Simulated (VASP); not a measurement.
# SiO2 (P3_221) in VASP: further runs

Runs on SiO2. Level: PBE+D3(BJ). Tasks: single point, relaxation of cell and atoms.

Program: VASP 6.6.1. These are calculated values, not measurements. Logs are shortened: lines on timing, memory, paths and dates and some standing lists are left out, and cuts for length are marked.

**1. The cell of the first run**

Symmetry: P3_221, No. 154, trigonal system. The conventional cell has a = 4.915 Å, b = 4.915 Å, c = 5.422 Å, α = 90.00°, β = 90.00°, γ = 120.00°. Within 2.2 Å of Si (site symmetry 2) lie 4 O at 1.62 to 1.63 Å. O (site symmetry 1) has 2 Si at 1.62 to 1.63 Å within 2.2 Å.

**2. Single point, PBE+D3(BJ)**

Input file INCAR:

```
SYSTEM = SiO2
PREC = Accurate
ENCUT = 520
EDIFF = 1E-6
ISMEAR = 0
SIGMA = 0.02
LREAL = .FALSE.
LASPH = .TRUE.
NELM = 80
ALGO = Normal
ISIF = 2
LWAVE = .FALSE.
LCHARG = .TRUE.
GGA = PE
IVDW = 12
LELF = .TRUE.
LVHAR = .TRUE.
NBANDS = 34
```

Input file KPOINTS:

```
Automatic mesh
0
G
  6 6 4
  0 0 0
```

Input file POSCAR:

```
SiO2
1.0
    4.9152816276      0.0000000000      0.0000000000
   -2.4576408138      4.2567587563      0.0000000000
    0.0000000000      0.0000000000      5.4220874070
Si O
3 6
Direct
    0.4661190398      0.0000000000      0.6666666667
    0.0000000000      0.4661190398      0.3333333333
    0.5338809602      0.5338809602      0.0000000000
    0.2739841341      0.4101484780      0.2202283467
    0.5898515220     -0.1361643439      0.8868950133
    1.1361643439      0.7260158659      0.5535616800
    0.4101484780      0.2739841341      0.7797716533
   -0.1361643439      0.5898515220      0.1131049867
    0.7260158659      1.1361643439      0.4464383200
```

Potentials or basis: VASP PAW PBE potentials, release 64 (Si, O).

On the command line:

```sh
> cat potpaw_PBE.64/Si/POTCAR potpaw_PBE.64/O/POTCAR > POTCAR
> mpirun -np 1 vasp_std > vasp.out
```

OUTCAR:

```text
SYSTEM = SiO2
   PREC = Accurate
   ENCUT = 520
   EDIFF = 1E-6
   ISMEAR = 0
   LREAL = .FALSE.
   LASPH = .TRUE.
   NELM = 80
   ISIF = 2
   GGA = PE
   IVDW = 12
 IVDW          = 12

 ion  position               nearest neighbor table
   1  0.466  0.000  0.667-   7 1.62   6 1.62   5 1.63   9 1.63   3 3.06   3 3.06   2 3.06   2 3.06

   2  0.000  0.466  0.333-   4 1.62   9 1.62   8 1.63   6 1.63   3 3.06   3 3.06   1 3.06   1 3.06

   3  0.534  0.534  0.000-   8 1.62   5 1.62   4 1.63   7 1.63   2 3.06   2 3.06   1 3.06   1 3.06

   4  0.274  0.410  0.220-   2 1.62   3 1.63
   5  0.590  0.864  0.887-   3 1.62   1 1.63
   6  0.136  0.726  0.554-   1 1.62   2 1.63
   7  0.410  0.274  0.780-   1 1.62   3 1.63
   8  0.864  0.590  0.113-   3 1.62   2 1.63
   9  0.726  0.136  0.446-   2 1.62   1 1.63

  LATTYP: Found a hexagonal cell.
 ALAT       =     4.9152816276
 C/A-ratio  =     1.1031081874

  Lattice vectors:

 A1 = (   4.9152816276,   0.0000000000,   0.0000000000)
 A2 = (  -2.4576408138,   4.2567587563,   0.0000000000)
 A3 = (   0.0000000000,   0.0000000000,   5.4220874070)

Analysis of symmetry for initial positions (statically):
=====================================================================
 Subroutine PRICEL returns:
 Original cell was already a primitive cell.

 Routine SETGRP: Setting up the symmetry group for a
 hexagonal supercell.

 Subroutine GETGRP returns: Found  6 space group operations
 (whereof  2 operations were pure point group operations)
 out of a pool of 24 trial point group operations.

The static configuration has the point symmetry C_2 .
 The point group associated with its full space group is D_3 .

Analysis of symmetry for dynamics (positions and initial velocities):
=====================================================================
 Subroutine PRICEL returns:
 Original cell was already a primitive cell.

 Routine SETGRP: Setting up the symmetry group for a
 hexagonal supercell.

 Subroutine GETGRP returns: Found  6 space group operations
 (whereof  2 operations were pure point group operations)
 out of a pool of 24 trial point group operations.

The dynamic configuration has the point symmetry C_2 .
 The point group associated with its full space group is D_3 .

 Subroutine INISYM returns: Found  6 space group operations
 (whereof  2 operations are pure point group operations),
 and found     1 'primitive' translations

[... 112 lines left out ...]
   NFREE  =      0    steps in history (QN), initial steepest desc. (CG)
   ISIF   =      2    stress and relaxation
   ISYM   =      2    0-nonsym 1-usesym 2-fastsym
   POTIM  = 0.5000    time-step for ionic-motion
   TEBEG  =    0.0;   TEEND  =   0.0 temperature during run
   PSTRESS=    0.0 pullay stress
   NELECT =      48.0000    total number of electrons
   NUPDOWN=      -1.0000    fix difference up-down
   EMIN   =  10.00;   EMAX   =-10.00  energy-range for DOS
   EFERMI =   0.00;   METHOD = LEGACY
   ISMEAR =     0;   SIGMA  =   0.02  broadening in eV -4-tet -1-fermi 0-gaus
   EFERMI_NEDOS =   21; number of points for ismear=-14 and -15
   IALGO  =     38    algorithm
   IMIX   =      4    mixing-type and parameters
     AMIX     =   0.40;   BMIX     =  1.00
     AMIX_MAG =   1.60;   BMIX_MAG =  1.00
  volume/ion in A,a.u.               =      12.61        85.06
  Fermi-wavevector in a.u.,A,eV,Ry     =   1.229015  2.322502 20.551306  1.510478
  Thomas-Fermi vector in A             =   2.363919
   LORBIT       =      0    0 simple, 1 ext, 2 COOP (PROOUT), +10 PAW based schemes
   GGA     = PE    functional components
   LHFCALC =     F    Hartree Fock is set to
   AEXX    =    0.0000 exact exchange contribution
   IVDW    =    12    specifies the selected vdW correction
   LEPSILON=     F    determine dielectric tensor
   LRPA    =     F    only Hartree local field effects (RPA)
 non-spin polarized calculation
 Gauss-broadening in eV      SIGMA  =   0.02
  energy-cutoff  :      520.00
  volume of cell :      113.45
 maximum number of plane-waves:      3072
 NGX is ok and might be reduce to    40
   NGX = 19   NGY = 19   NGZ = 21

 number of electron      47.9999995 magnetization

 Free energy of the ion-electron system (eV)
  ---------------------------------------------------
  ext. energy  EPLUGINS =         0.00000000
  ---------------------------------------------------
  free energy    TOTEN  =       -71.08711278 eV

  energy without entropy =      -71.08711278  energy(sigma->0) =      -71.08711278

 E-fermi :   1.2350     XC(G=0):  -9.2372

 val. band max:        1.0855526059   @ k =   0.3333   0.3333   0.0000
 cond. band min:       6.9195820523   @ k =   0.0000   0.0000   0.0000
 fundamental gap:      5.8340294465
 Fermi energy:         1.2350391321

 k-point     1 :       0.0000    0.0000    0.0000
  band No.  band energies     occupation
      1     -18.2291      2.00000
      2     -16.7308      2.00000
      3     -16.7308      2.00000
      4     -16.0838      2.00000
      5     -16.0838      2.00000
      6     -16.0788      2.00000
[... 877 lines left out ...]
     33      12.6721      0.00000
     34      12.7490      0.00000

------------------------ aborting loop because EDIFF is reached ----------------------------------------

 Edisp (eV)   -1.28424

 E8    (eV) :    -0.4358

  FORCE on cell =-STRESS in cart. coord.  units (eV):
  Direction    XX          YY          ZZ          XY          YZ          ZX
  --------------------------------------------------------------------------------------
  -------------------------------------------------------------------------------------
  Total       0.09636     0.09636     0.10747     0.00000     0.00000     0.00000
  in kB       1.36084     1.36084     1.51778     0.00000     0.00000     0.00000
  external pressure =        1.41 kB  Pullay stress =        0.00 kB

 VOLUME and BASIS-vectors are now :
 -----------------------------------------------------------------------------
  energy-cutoff  :      520.00
  volume of cell :      113.45
      direct lattice vectors                 reciprocal lattice vectors
     4.915281628  0.000000000  0.000000000     0.203447142  0.117460262  0.000000000
    -2.457640814  4.256758756  0.000000000     0.000000000  0.234920525  0.000000000
     0.000000000  0.000000000  5.422087407     0.000000000  0.000000000  0.184430815

 POSITION                                       TOTAL-FORCE (eV/Angst)
 -----------------------------------------------------------------------------------
      2.29111      0.00000      3.61472        -0.016446      0.000000      0.000000
     -1.14555      1.98416      1.80736         0.008223     -0.014242      0.000000
      1.31209      2.27260      0.00000         0.008223      0.014242      0.000000
      0.33871      1.74590      1.19410         0.001122      0.007264     -0.004744
      0.77629      3.67714      4.80882        -0.006852     -0.002660     -0.004744
     -1.11500      3.09047      3.00146         0.005730     -0.004604     -0.004744
      1.34264      1.16628      4.22799         0.005730      0.004604      0.004744
      2.79635      2.51086      0.61327         0.001122     -0.007264      0.004744
      3.23393      0.57962      2.42063        -0.006852      0.002660      0.004744
 -----------------------------------------------------------------------------------
    total drift:                                0.000014      0.000025      0.000000

  FREE ENERGIE OF THE ION-ELECTRON SYSTEM (eV)
  ---------------------------------------------------
  free  energy   TOTEN  =       -72.3713547429 eV

  energy  without entropy=      -72.3713547429  energy(sigma->0) =      -72.37135474
```

Run time: 42 s. Hardware: 1 thread of Intel Xeon 6975P-C (Granite Rapids), shared host; peak memory 0.26 GiB.

Results:

```yaml
Free_energy: -72.3714 eV
Pressure: 0.1 GPa
Largest_force: 0.016 eV/Å
Band_gap_on_the_k_mesh: 5.83 eV, indirect (least direct gap 6.11 eV)
Dispersion_energy_per_atom: -0.143 eV
```

Forces on the atoms (eV/Å):
```
Si  -0.016  0.000  0.000
Si   0.008 -0.014  0.000
Si   0.008  0.014  0.000
O    0.001  0.007 -0.005
O   -0.007 -0.003 -0.005
O    0.006 -0.005 -0.005
O    0.006  0.005  0.005
O    0.001 -0.007  0.005
O   -0.007  0.003  0.005
```

Levels at points of the mesh, in eV from the valence-band top:
| k point | band 21 | band 22 | band 23 | band 24 | band 25 | band 26 | band 27 | band 28 |
| --- | --- | --- | --- | --- | --- | --- | --- | --- |
| (0.00, 0.00, 0.00) | -1.02 | -0.80 | -0.28 | -0.28 | 5.83 | 9.18 | 9.18 | 9.76 |
| (0.50, 0.00, 0.00) | -0.97 | -0.71 | -0.27 | -0.05 | 8.09 | 8.86 | 9.47 | 9.52 |
| (0.00, 0.00, 0.50) | -1.23 | -0.28 | -0.28 | -0.07 | 7.80 | 7.80 | 9.03 | 9.57 |
| (0.50, 0.00, 0.50) | -0.87 | -0.86 | -0.57 | -0.16 | 8.61 | 9.16 | 9.55 | 9.78 |

(Part 1 of 2 ends here.)
